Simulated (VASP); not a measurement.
# Nb (Pm-3m) in VASP: a series of runs

The runs below take Nb through electric field gradients, with PBE.

Program: VASP 6.6.1. These are calculated values, not measurements. Logs are shortened: lines on timing, memory, paths and dates and some standing lists are left out, and cuts for length are marked.

## 1. The cell of the first run

It takes space group Pm-3m (No. 221, cubic). Conventional cell: a = 2.699 Å, b = 2.699 Å, c = 2.699 Å, α = 90.00°, β = 90.00°, γ = 90.00°. Nb (site symmetry m-3m) has 6 Nb at 2.70 Å within 3.6 Å.

## 2. Electric field gradients, PBE (volume scaled by 0.98)

The input, INCAR:

```
PREC     = Accurate       # precision mode
ENCUT    = 520            # plane-wave cutoff, eV
EDIFF    = 1E-8           # SCF threshold, eV
ISMEAR   = -1             # smearing method
SIGMA    = 0.03           # smearing width, eV
LREAL    = False          # projectors in reciprocal space
LASPH    = True           # aspherical terms in the spheres
NELM     = 100            # most SCF steps
ALGO     = Normal         # electronic algorithm
ISIF     = 2              # what is computed and relaxed
LWAVE    = False          # write WAVECAR
LCHARG   = False          # write CHGCAR
GGA      = PE             # functional
LEFG     = True         
NBANDS   = 12             # bands
```

The input, KPOINTS:

```
Automatic mesh
0
Gamma
  13 13 13
```

The input, POSCAR:

```
Nb
1.0
    2.6985245519      0.0000000000      0.0000000000
    0.0000000000      2.6985245519      0.0000000000
    0.0000000000      0.0000000000      2.6985245519
Nb
1
Direct
    0.0000000000      0.0000000000      0.0000000000
```

Potentials or basis: VASP PAW PBE potentials, release 64 (Nb_sv).

On the command line:

```sh
cat potpaw_PBE.64/Nb_sv/POTCAR > POTCAR
mpirun -np 1 vasp_std > vasp.out
```

OUTCAR:

```text
PREC = Accurate
   ENCUT = 520
   EDIFF = 1E-8
   ISMEAR = -1
   LREAL = False
   LASPH = True
   NELM = 100
   ISIF = 2
   GGA = PE

 ion  position               nearest neighbor table
   1  0.000  0.000  0.000-

  LATTYP: Found a simple cubic cell.
 ALAT       =     2.6985245519

  Lattice vectors:

 A1 = (   2.6985245519,   0.0000000000,   0.0000000000)
 A2 = (   0.0000000000,   2.6985245519,   0.0000000000)
 A3 = (   0.0000000000,   0.0000000000,   2.6985245519)

Analysis of symmetry for initial positions (statically):
=====================================================================
 Subroutine PRICEL returns:
 Original cell was already a primitive cell.

 Routine SETGRP: Setting up the symmetry group for a
 simple cubic supercell.

 Subroutine GETGRP returns: Found 48 space group operations
 (whereof 48 operations were pure point group operations)
 out of a pool of 48 trial point group operations.

The static configuration has the point symmetry O_h .

Analysis of symmetry for dynamics (positions and initial velocities):
=====================================================================
 Subroutine PRICEL returns:
 Original cell was already a primitive cell.

 Routine SETGRP: Setting up the symmetry group for a
 simple cubic supercell.

 Subroutine GETGRP returns: Found 48 space group operations
 (whereof 48 operations were pure point group operations)
 out of a pool of 48 trial point group operations.

The dynamic configuration has the point symmetry O_h .

 Subroutine INISYM returns: Found 48 space group operations
 (whereof 48 operations are pure point group operations),
 and found     1 'primitive' translations

----------------------------------------------------------------------------------------

                                     Primitive cell

  volume of cell :      19.6507

  direct lattice vectors                    reciprocal lattice vectors
     2.698524552  0.000000000  0.000000000     0.370572874  0.000000000  0.000000000
     0.000000000  2.698524552  0.000000000     0.000000000  0.370572874  0.000000000
     0.000000000  0.000000000  2.698524552     0.000000000  0.000000000  0.370572874

  length of vectors
     2.698524552  2.698524552  2.698524552     0.370572874  0.370572874  0.370572874

  position of ions in fractional coordinates (direct lattice)
     0.000000000  0.000000000  0.000000000

  ion indices of the primitive-cell ions
   primitive index   ion index
                 1           1

----------------------------------------------------------------------------------------

 KPOINTS: Automatic mesh

Automatic generation of k-mesh.
 Grid dimensions read from file:
 generate k-points for:   13   13   13

 Generating k-lattice:

  Cartesian coordinates                     Fractional coordinates (reciprocal lattice)
     0.028505606  0.000000000  0.000000000     0.076923077  0.000000000  0.000000000
     0.000000000  0.028505606  0.000000000     0.000000000  0.076923077  0.000000000
     0.000000000  0.000000000  0.028505606     0.000000000  0.000000000  0.076923077

  Length of vectors
     0.028505606  0.028505606  0.028505606

  Shift w.r.t. Gamma in fractional coordinates (k-lattice)
     0.000000000  0.000000000  0.000000000

 Subroutine IBZKPT returns following result:
 ===========================================

 Found     84 irreducible k-points:

 Following reciprocal coordinates:
            Coordinates               Weight
  0.000000  0.000000  0.000000      1.000000
  0.076923  0.000000  0.000000      6.000000
  0.153846  0.000000  0.000000      6.000000
  0.230769  0.000000  0.000000      6.000000
  0.307692  0.000000  0.000000      6.000000
  0.384615  0.000000  0.000000      6.000000
[... 16 lines left out ...]
  0.307692  0.307692  0.000000     12.000000
  0.384615  0.307692  0.000000     24.000000
 [... further k-points ...]
   k-points           NKPTS =     84   k-points in BZ     NKDIM =     84   number of bands    NBANDS=     12
   number of dos      NEDOS =    301   number of ions     NIONS =      1
   total plane-waves  NPLWV =   8000
   dimension x,y,z NGX =    20 NGY =   20 NGZ =   20
   dimension x,y,z NGXF=    40 NGYF=   40 NGZF=   40
   ions per type =               1
   NGX,Y,Z   is equivalent  to a cutoff of  12.32, 12.32, 12.32 a.u.
   NGXF,Y,Z  is equivalent  to a cutoff of  24.64, 24.64, 24.64 a.u.
 SYSTEM =  unknown system
   PREC   = accura    normal or accurate (medium, high low for compatibility)
   ISTART =      0    job   : 0-new  1-cont  2-samecut
   ICHARG =      2    charge: 1-file 2-atom 10-const
   ISPIN  =      1    spin polarized calculation?
   LNONCOLLINEAR =      F non collinear calculations
   LSORBIT =      F    spin-orbit coupling
   LASPH  =      T    aspherical Exc in radial PAW
   ENCUT  =  520.0 eV  38.22 Ry    6.18 a.u.   5.02  5.02  5.02*2*pi/ulx,y,z
   NELM   =    100;   NELMIN=  2; NELMDL= -5     # of ELM steps
   EDIFF  = 0.1E-07   stopping-criterion for ELM
   LREAL  =      F    real-space projection
   EDIFFG = 0.1E-06   stopping-criterion for IOM
   NSW    =      0    number of steps for IOM
   IBRION =     -1    ionic relax: 0-MD 1-quasi-New 2-CG
   NFREE  =      0    steps in history (QN), initial steepest desc. (CG)
   ISIF   =      2    stress and relaxation
   ISYM   =      2    0-nonsym 1-usesym 2-fastsym
   POTIM  = 0.5000    time-step for ionic-motion
   TEBEG  =    0.0;   TEEND  =   0.0 temperature during run
   PSTRESS=    0.0 pullay stress
   NELECT =      13.0000    total number of electrons
   NUPDOWN=      -1.0000    fix difference up-down
   EMIN   =  10.00;   EMAX   =-10.00  energy-range for DOS
   EFERMI =   0.00;   METHOD = LEGACY
   ISMEAR =    -1;   SIGMA  =   0.03  broadening in eV -4-tet -1-fermi 0-gaus
   EFERMI_NEDOS =   21; number of points for ismear=-14 and -15
   IALGO  =     38    algorithm
   IMIX   =      4    mixing-type and parameters
     AMIX     =   0.40;   BMIX     =  1.00
     AMIX_MAG =   1.60;   BMIX_MAG =  1.00
  volume/ion in A,a.u.               =      19.65       132.61
  Fermi-wavevector in a.u.,A,eV,Ry     =   1.426471  2.695639 27.685395  2.034819
  Thomas-Fermi vector in A             =   2.546744
   LORBIT       =      0    0 simple, 1 ext, 2 COOP (PROOUT), +10 PAW based schemes
   GGA     = PE    functional components
   LHFCALC =     F    Hartree Fock is set to
   AEXX    =    0.0000 exact exchange contribution
   IVDW    =     0    specifies the selected vdW correction
   LEPSILON=     F    determine dielectric tensor
   LRPA    =     F    only Hartree local field effects (RPA)
 non-spin polarized calculation
  energy-cutoff  :      520.00
  volume of cell :       19.65
 maximum number of plane-waves:       540
   NGX = 11   NGY = 11   NGZ = 11

 number of electron      12.9999998 magnetization

 Free energy of the ion-electron system (eV)
  ---------------------------------------------------
  ext. energy  EPLUGINS =         0.00000000
  ---------------------------------------------------
  free energy    TOTEN  =        -9.23944250 eV

  energy without entropy =       -9.23695762  energy(sigma->0) =       -9.23820006

 E-fermi :  10.1105     XC(G=0): -11.9384

 val. band max:       10.0942589667   @ k =   0.4615   0.3077   0.2308
 cond. band min:      10.1136793885   @ k =   0.3846   0.0769   0.0000
 fundamental gap:      0.0194204218
 Fermi energy:        10.1105030230

 k-point     1 :       0.0000    0.0000    0.0000
  band No.  band energies     occupation
      1     -44.5691      2.00000
      2     -19.8076      2.00000
      3     -19.8076      2.00000
      4     -19.8076      2.00000
      5       4.4543      2.00000
      6       7.2323      2.00000
      7       7.2323      2.00000
      8      15.3269      0.00000
      9      15.3269      0.00000
     10      15.3269      0.00000
     11      24.9118      0.00000
     12      24.9118      0.00000

 k-point     2 :       0.0769    0.0000    0.0000
  band No.  band energies     occupation
      1     -44.5578      2.00000
      2     -19.9033      2.00000
      3     -19.7995      2.00000
      4     -19.7995      2.00000
      5       4.6277      2.00000
      6       7.2788      2.00000
      7       7.4282      2.00000
      8      15.0527      0.00000
      9      15.0527      0.00000
     10      15.3460      0.00000
     11      24.0767      0.00000
     12      25.2809      0.00000
[... 316 lines left out ...]
 k-point    24 :       0.3846    0.3077    0.0000
  band No.  band energies     occupation
      1     -44.2605      2.00000
      2     -21.0170      2.00000
      3     -20.6970      2.00000
      4     -19.5908      2.00000
      5       7.1044      2.00000
      6       8.4785      2.00000
      7      12.1346      0.00000
      8      12.7418      0.00000
      9      13.4187      0.00000
     10      13.7949      0.00000
     11      19.9360      0.00000
     12      24.2066      0.00000

 [... further k-points ...]
[... 5 lines left out ...]
  --------------------------------------------------------------------------------------
  -------------------------------------------------------------------------------------
  Total        0.3173521      0.3173521      0.3173521     -0.0000000     -0.0000000      0.0000000
  in kB       25.8745537     25.8745537     25.8745537     -0.0000000     -0.0000000      0.0000000
  external PRESSURE =      25.8745537 kB  Pullay stress =       0.0000000 kB

 VOLUME and BASIS-vectors are now :
 -----------------------------------------------------------------------------
  energy-cutoff  :      520.00
  volume of cell :       19.65
      direct lattice vectors                 reciprocal lattice vectors
     2.698524552  0.000000000  0.000000000     0.370572874  0.000000000  0.000000000
     0.000000000  2.698524552  0.000000000     0.000000000  0.370572874  0.000000000
     0.000000000  0.000000000  2.698524552     0.000000000  0.000000000  0.370572874

 POSITION                                       TOTAL-FORCE (eV/Angst)
 -----------------------------------------------------------------------------------
      0.00000      0.00000      0.00000         0.000000      0.000000      0.000000
 -----------------------------------------------------------------------------------
    total drift:                               -0.000000     -0.000000     -0.000000

  FREE ENERGIE OF THE ION-ELECTRON SYSTEM (eV)
  ---------------------------------------------------
  free  energy   TOTEN  =        -9.2394425025 eV

  energy  without entropy=       -9.2369576178  energy(sigma->0) =       -9.23820006

 Electric field gradients (V/A^2)
---------------------------------------------------------------------
 ion       V_xx      V_yy      V_zz      V_xy      V_xz      V_yz
---------------------------------------------------------------------
   1      -0.000    -0.000    -0.000    -0.000    -0.000     0.000
---------------------------------------------------------------------

 Electric field gradients after diagonalization (V/A^2)
 (convention: |V_zz| > |V_xx| > |V_yy|)
----------------------------------------------------------------------
 ion       V_xx      V_yy      V_zz     asymmetry (V_yy - V_xx)/ V_zz
----------------------------------------------------------------------
   1      -0.000    -0.000    -0.000      -0.267
----------------------------------------------------------------------

           NMR quadrupolar parameters

 Cq : quadrupolar parameter    Cq=e*Q*V_zz/h
 eta: asymmetry parameters     (V_yy - V_xx)/ V_zz
 Q  : nuclear electric quadrupole moment in mb (millibarn)
----------------------------------------------------------------------
 ion       Cq(MHz)       eta       Q (mb)
----------------------------------------------------------------------
   1      -0.000      -0.267       1.000
----------------------------------------------------------------------
```

It took 24 s on 1 thread of AMD EPYC 7R13, shared host; peak memory 0.1 GiB.

What came out:

```yaml
Free_energy: -9.2394 eV
Pressure: 2.6 GPa
```

Caveat: without QUAD_EFG the Cq values of the log hold for a quadrupole moment of 1 mb, not for the nuclei.

(Part 1 of 2 ends here.)
